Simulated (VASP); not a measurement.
# KBe2 (P-3m1) in VASP: single point with PBE

Aim: the single point of KBe2 with PBE.

All numbers are computed with VASP 6.6.1; they aren't measurements. Logs are shortened: lines on timing, memory, paths and dates and some standing lists are left out, and cuts for length are marked.

### 1 The cell of the first run

It takes space group P-3m1 (No. 164, trigonal). Conventional cell: a = 3.603 Å, b = 3.603 Å, c = 7.551 Å, α = 90.00°, β = 90.00°, γ = 120.00°. Within 4.6 Å of K (site symmetry -3m) lie 6 Be at 3.48 Å and 6 K at 3.60 Å. Be (site symmetry 3m) has 9 Be at 2.87 to 3.60 Å and 3 K at 3.48 Å within 3.8 Å.

The cell was generated, and may not be a known phase.

### 2 Single point, PBE

Input file INCAR:

```
SYSTEM = KBe2
ALGO = Normal
EDIFF = 1E-6
ENCUT = 600
GGA = PE
GGA_COMPAT = .False.
ISIF = 2
ISMEAR = 0
LASPH = .True.
LCHARG = .False.
LREAL = .False.
LWAVE = .False.
NBANDS = 14
NELM = 120
PREC = Accurate
SIGMA = 0.1
```

Input file KPOINTS:

```
k-points
0
Gamma
  6 6 2
  0 0 0
```

Input file POSCAR:

```
KBe2
1.0
    3.6028212400      0.0000000000      0.0000000000
   -1.8014106200      3.1201347200      0.0000000000
    0.0000000000      0.0000000000      7.5513680700
K Be
1 2
Direct
    0.0000000000      0.0000000000      0.5000000000
    0.3333333300      0.6666666700      0.8687951900
    0.6666666700      0.3333333300      0.1312048100
```

Potentials or basis: VASP PAW PBE potentials, release 64 (K_sv, Be).

Started as:

```sh
$ cat potpaw_PBE.64/K_sv/POTCAR potpaw_PBE.64/Be/POTCAR > POTCAR
$ mpirun -np 1 vasp_std > vasp.out
```

OUTCAR:

```text
SYSTEM = KBe2
   EDIFF = 1E-6
   ENCUT = 600
   GGA = PE
   ISIF = 2
   ISMEAR = 0
   LASPH = .True.
   LREAL = .False.
   NELM = 120
   PREC = Accurate

 ion  position               nearest neighbor table
   1  0.000  0.000  0.500-
   2  0.333  0.667  0.869-
   3  0.667  0.333  0.131-

  LATTYP: Found a hexagonal cell.
 ALAT       =     3.6028212400
 C/A-ratio  =     2.0959596846

  Lattice vectors:

 A1 = (   3.6028212400,   0.0000000000,   0.0000000000)
 A2 = (  -1.8014106200,   3.1201347200,   0.0000000000)
 A3 = (   0.0000000000,   0.0000000000,   7.5513680700)

Analysis of symmetry for initial positions (statically):
=====================================================================
 Subroutine PRICEL returns:
 Original cell was already a primitive cell.

 Routine SETGRP: Setting up the symmetry group for a
 hexagonal supercell.

 Subroutine GETGRP returns: Found 12 space group operations
 (whereof 12 operations were pure point group operations)
 out of a pool of 24 trial point group operations.

The static configuration has the point symmetry D_3d.

Analysis of symmetry for dynamics (positions and initial velocities):
=====================================================================
 Subroutine PRICEL returns:
 Original cell was already a primitive cell.

 Routine SETGRP: Setting up the symmetry group for a
 hexagonal supercell.

 Subroutine GETGRP returns: Found 12 space group operations
 (whereof 12 operations were pure point group operations)
 out of a pool of 24 trial point group operations.

The dynamic configuration has the point symmetry D_3d.

 Subroutine INISYM returns: Found 12 space group operations
 (whereof 12 operations are pure point group operations),
 and found     1 'primitive' translations

----------------------------------------------------------------------------------------

                                     Primitive cell

  volume of cell :      84.8871

  direct lattice vectors                    reciprocal lattice vectors
     3.602821240  0.000000000  0.000000000     0.277560260  0.160249491  0.000000000
    -1.801410620  3.120134720  0.000000000     0.000000000  0.320498982  0.000000000
     0.000000000  0.000000000  7.551368070     0.000000000  0.000000000  0.132426335

  length of vectors
     3.602821240  3.602821241  7.551368070     0.320498982  0.320498982  0.132426335

  position of ions in fractional coordinates (direct lattice)
     0.000000000  0.000000000  0.500000000
     0.333333330  0.666666670  0.868795190
     0.666666670  0.333333330  0.131204810

  ion indices of the primitive-cell ions
   primitive index   ion index
                 1           1
                 2           2
                 3           3

----------------------------------------------------------------------------------------

 KPOINTS: k-points

Automatic generation of k-mesh.
 Grid dimensions read from file:
 generate k-points for:    6    6    2

 Generating k-lattice:

  Cartesian coordinates                     Fractional coordinates (reciprocal lattice)
     0.046260043  0.026708248  0.000000000     0.166666667 -0.000000000  0.000000000
     0.000000000  0.053416497  0.000000000     0.000000000  0.166666667  0.000000000
     0.000000000  0.000000000  0.066213168     0.000000000  0.000000000  0.500000000

  Length of vectors
     0.053416497  0.053416497  0.066213168

  Shift w.r.t. Gamma in fractional coordinates (k-lattice)
     0.000000000  0.000000000  0.000000000

 Subroutine IBZKPT returns following result:
 ===========================================

 Found     14 irreducible k-points:

 Following reciprocal coordinates:
            Coordinates               Weight
  0.000000  0.000000  0.000000      1.000000
  0.166667  0.000000  0.000000      6.000000
  0.333333  0.000000  0.000000      6.000000
  0.500000  0.000000  0.000000      3.000000
  0.166667  0.166667  0.000000      6.000000
  0.333333  0.166667  0.000000     12.000000
  0.333333  0.333333  0.000000      2.000000
  0.000000  0.000000  0.500000      1.000000
  0.166667  0.000000  0.500000      6.000000
  0.333333  0.000000  0.500000      6.000000
  0.500000  0.000000  0.500000      3.000000
  0.166667  0.166667  0.500000      6.000000
  0.333333  0.166667  0.500000     12.000000
  0.333333  0.333333  0.500000      2.000000
   k-points           NKPTS =     14   k-points in BZ     NKDIM =     14   number of bands    NBANDS=     14
   number of dos      NEDOS =    301   number of ions     NIONS =      3
   total plane-waves  NPLWV =  54000
   dimension x,y,z NGX =    30 NGY =   30 NGZ =   60
   dimension x,y,z NGXF=    60 NGYF=   60 NGZF=  120
   ions per type =               1   2
   NGX,Y,Z   is equivalent  to a cutoff of  13.84, 13.84, 13.21 a.u.
   NGXF,Y,Z  is equivalent  to a cutoff of  27.69, 27.69, 26.42 a.u.
 SYSTEM =  KBe2
   PREC   = accura    normal or accurate (medium, high low for compatibility)
   ISTART =      0    job   : 0-new  1-cont  2-samecut
   ICHARG =      2    charge: 1-file 2-atom 10-const
   ISPIN  =      1    spin polarized calculation?
   LNONCOLLINEAR =      F non collinear calculations
   LSORBIT =      F    spin-orbit coupling
   LASPH  =      T    aspherical Exc in radial PAW
   ENCUT  =  600.0 eV  44.10 Ry    6.64 a.u.   7.20  7.20 15.08*2*pi/ulx,y,z
   NELM   =    120;   NELMIN=  2; NELMDL= -5     # of ELM steps
   EDIFF  = 0.1E-05   stopping-criterion for ELM
   LREAL  =      F    real-space projection
   EDIFFG = 0.1E-04   stopping-criterion for IOM
   NSW    =      0    number of steps for IOM
   IBRION =     -1    ionic relax: 0-MD 1-quasi-New 2-CG
   NFREE  =      0    steps in history (QN), initial steepest desc. (CG)
   ISIF   =      2    stress and relaxation
   ISYM   =      2    0-nonsym 1-usesym 2-fastsym
   POTIM  = 0.5000    time-step for ionic-motion
   TEBEG  =    0.0;   TEEND  =   0.0 temperature during run
   PSTRESS=    0.0 pullay stress
   NELECT =      13.0000    total number of electrons
   NUPDOWN=      -1.0000    fix difference up-down
   EMIN   =  10.00;   EMAX   =-10.00  energy-range for DOS
   EFERMI =   0.00;   METHOD = LEGACY
   ISMEAR =     0;   SIGMA  =   0.10  broadening in eV -4-tet -1-fermi 0-gaus
   EFERMI_NEDOS =   21; number of points for ismear=-14 and -15
   IALGO  =     38    algorithm
   IMIX   =      4    mixing-type and parameters
     AMIX     =   0.40;   BMIX     =  1.00
     AMIX_MAG =   1.60;   BMIX_MAG =  1.00
  volume/ion in A,a.u.               =      28.30       190.95
  Fermi-wavevector in a.u.,A,eV,Ry     =   0.875875  1.655163 10.437801  0.767157
  Thomas-Fermi vector in A             =   1.995607
   LORBIT       =      0    0 simple, 1 ext, 2 COOP (PROOUT), +10 PAW based schemes
   GGA     = PE    functional components
   LHFCALC =     F    Hartree Fock is set to
   AEXX    =    0.0000 exact exchange contribution
   IVDW    =     0    specifies the selected vdW correction
   LEPSILON=     F    determine dielectric tensor
   LRPA    =     F    only Hartree local field effects (RPA)
 non-spin polarized calculation
 Gauss-broadening in eV      SIGMA  =   0.10
  energy-cutoff  :      600.00
  volume of cell :       84.89
 maximum number of plane-waves:      2853
 NGX is ok and might be reduce to    30

 number of electron      13.0000000 magnetization

 Free energy of the ion-electron system (eV)
  ---------------------------------------------------
  ext. energy  EPLUGINS =         0.00000000
  ---------------------------------------------------
  free energy    TOTEN  =        -4.03479933 eV

  energy without entropy =       -4.03107756  energy(sigma->0) =       -4.03293844

 E-fermi :   0.6304     XC(G=0):  -7.4530

 val. band max:        0.5647119649   @ k =   0.3333   0.3333   0.0000
 cond. band min:       0.7417175126   @ k =   0.1667   0.1667   0.0000
 fundamental gap:      0.1770055477
 Fermi energy:         0.6303548006

 k-point     1 :       0.0000    0.0000    0.0000
  band No.  band energies     occupation
      1     -30.8982      2.00000
      2     -14.2924      2.00000
      3     -14.1757      2.00000
      4     -14.1757      2.00000
      5      -4.4155      2.00000
      6      -1.5381      2.00000
      7      -0.6120      2.00000
      8       3.5685      0.00000
      9       5.5176      0.00000
     10       5.5176      0.00000
     11       6.6284      0.00000
     12       6.6284      0.00000
     13       7.0575      0.00000
     14       7.1935      0.00000

 k-point     2 :       0.1667    0.0000    0.0000
  band No.  band energies     occupation
      1     -30.8795      2.00000
      2     -14.3315      2.00000
      3     -14.2638      2.00000
      4     -14.2089      2.00000
      5      -4.0342      2.00000
      6      -1.2528      2.00000
      7      -0.1175      2.00000
      8       3.8937      0.00000
      9       4.0694      0.00000
     10       5.0866      0.00000
     11       5.5192      0.00000
     12       5.8507      0.00000
     13       6.7205      0.00000
     14       6.8700      0.00000

 k-point     3 :       0.3333    0.0000    0.0000
  band No.  band energies     occupation
      1     -30.8418      2.00000
      2     -14.6275      2.00000
      3     -14.2743      2.00000
      4     -14.2059      2.00000
      5      -2.9175      2.00000
      6      -0.4306      2.00000
      7       1.0400      0.00000
      8       1.3633      0.00000
      9       3.6278      0.00000
     10       3.9490      0.00000
     11       4.3304      0.00000
     12       5.5294      0.00000
     13       6.0884      0.00000
     14       6.5255      0.00000
[... 154 lines left out ...]
 k-point    13 :       0.3333    0.1667    0.5000
  band No.  band energies     occupation
      1     -30.8228      2.00000
      2     -14.6937      2.00000
      3     -14.3884      2.00000
      4     -14.1770      2.00000
      5      -1.7982      2.00000
      6       0.1435      2.00000
      7       0.4144      1.99774
      8       1.6416      0.00000
      9       2.4876      0.00000
     10       3.1907      0.00000
     11       3.9118      0.00000
     12       5.2773      0.00000
     13       5.5270      0.00000
     14       5.9069      0.00000

 k-point    14 :       0.3333    0.3333    0.5000
  band No.  band energies     occupation
      1     -30.8133      2.00000
      2     -14.5877      2.00000
      3     -14.5877      2.00000
      4     -14.1624      2.00000
      5      -0.3438      2.00000
      6      -0.3438      2.00000
      7       0.7504      0.08944
      8       1.4510      0.00000
      9       1.4510      0.00000
     10       2.8540      0.00000
     11       4.1309      0.00000
     12       4.1309      0.00000
     13       5.5898      0.00000
     14       5.5898      0.00000

------------------------ aborting loop because EDIFF is reached ----------------------------------------

  FORCE on cell =-STRESS in cart. coord.  units (eV):
  Direction    XX          YY          ZZ          XY          YZ          ZX
  --------------------------------------------------------------------------------------
  -------------------------------------------------------------------------------------
  Total       -1.8282135     -1.8282135     -3.7238946     -0.0000000      0.0000000     -0.0000000
  in kB      -34.5060939    -34.5060939    -70.2855847     -0.0000000      0.0000000     -0.0000000
  external PRESSURE =     -46.4325908 kB  Pullay stress =       0.0000000 kB

 VOLUME and BASIS-vectors are now :
 -----------------------------------------------------------------------------
  energy-cutoff  :      600.00
  volume of cell :       84.89
      direct lattice vectors                 reciprocal lattice vectors
     3.602821240  0.000000000  0.000000000     0.277560260  0.160249491  0.000000000
    -1.801410620  3.120134720  0.000000000     0.000000000  0.320498982  0.000000000
     0.000000000  0.000000000  7.551368070     0.000000000  0.000000000  0.132426335

 POSITION                                       TOTAL-FORCE (eV/Angst)
 -----------------------------------------------------------------------------------
      0.00000      0.00000      3.77568        -0.000000      0.000000      0.000000
     -0.00000      2.08009      6.56059         0.000000     -0.000000      1.175953
      1.80141      1.04004      0.99078        -0.000000      0.000000     -1.175953
 -----------------------------------------------------------------------------------
    total drift:                               -0.000000     -0.000000      0.000000

  FREE ENERGIE OF THE ION-ELECTRON SYSTEM (eV)
  ---------------------------------------------------
  free  energy   TOTEN  =        -4.0347993312 eV

  energy  without entropy=       -4.0310775585  energy(sigma->0) =       -4.03293844
```

It took 20 s on 1 thread of Intel Xeon 8481C, shared host; peak memory 0.22 GiB.

What came out:

```yaml
Free_energy: -4.0348 eV
Pressure: -4.6 GPa
Largest_force: 1.176 eV/Å
Band_gap_on_the_k_mesh: zero (an odd number of electrons rules out a gap without spin polarisation)
```

Forces in eV/Å, atoms in the order of the input:
```
K    0.000  0.000  0.000
Be   0.000  0.000  1.176
Be   0.000  0.000 -1.176
```

Levels at points of the mesh, in eV from the Fermi level:
```tsv
k point	band 2	band 3	band 4	band 5	band 6	band 7	band 8	band 9	band 10	band 11
(0.00, 0.00, 0.00)	-14.92	-14.81	-14.81	-5.05	-2.17	-1.24	2.94	4.89	4.89	6.00
(0.50, 0.00, 0.00)	-15.40	-14.94	-14.81	-1.92	-1.55	-0.18	0.99	2.18	2.63	3.40
(0.00, 0.00, 0.50)	-14.92	-14.81	-14.81	-4.86	-3.11	0.56	1.41	5.24	5.24	5.36
(0.50, 0.00, 0.50)	-15.40	-14.94	-14.81	-2.00	-1.36	0.16	0.18	2.21	3.15	3.27
```

Caveat: the k points lie up to 0.42 Å⁻¹ apart, too coarse for converged energies and pressures of a metal; forces of over 1 eV/Å act on the atoms, so gaps and moduli don't describe the material at rest.

The gap in the log of VASP goes by the Fermi energy; the results here count the filled bands.